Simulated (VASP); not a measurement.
The system is Sc.

```
Sc
1.0
     3.20196    0.00000    0.00000
     1.50211    2.84414    0.00000
     1.54899    0.92645    2.67418
Sc
1
Direct
  0.00000 0.00000 0.00000
```

```yaml
Program: VASP 6.6.1
Task: relaxation of cell and atoms
Functional: RPBE
Potentials_or_basis: VASP PAW PBE potentials, release 64 (Sc_sv)
Cutoff: 600 eV
k_mesh: 10 × 10 × 10
Occupations: fermi-dirac, width 0.05 eV
Spin: no spin polarisation
```

At the start: pressure 3.0 GPa; volume 24.35 Å³/atom.

How do energy, volume and symmetry change on relaxing?

Over 6 steps the energy falls by 17.2 meV/atom and the volume is 25.76 Å³/atom (+5.8 %); space group R-3m (No. 166, to 0.1 Å) before, Fm-3m (No. 225, to 0.1 Å).

The path:
| step | energy change (eV) | largest force (eV/Å) | pressure (GPa) | volume (Å³) |
| --- | --- | --- | --- | --- |
| 1 | 0.0000 | 0.0000 | 2.98 | 24.35 |
| 2 | -0.0157 | 0.0000 | -0.42 | 25.98 |
| 3 | -0.0158 | 0.0000 | -0.22 | 25.87 |
| 4 | -0.0168 | 0.0000 | -0.09 | 25.81 |
| 5 | -0.0172 | 0.0000 | 0.04 | 25.73 |
| 6 | -0.0172 | 0.0000 | -0.03 | 25.76 |

Final structure:
```
Sc
1.0
     3.31045    0.05127    0.02178
     1.59854    2.89962    0.02716
     1.63458    0.97745    2.72255
Sc
1
Cartesian
  1.5985 2.8996 0.0272
```

Caveat: the PAW data sets were made with another functional, which shifts forces and pressure a little.

Timing: the RPBE cell relaxation behind this took 4.6 min of wall time on one MPI rank of Intel Xeon 6975P-C (Granite Rapids). The command was `mpirun -np 1 vasp_std > vasp.out`. The host was shared with other jobs, which can slow a run.
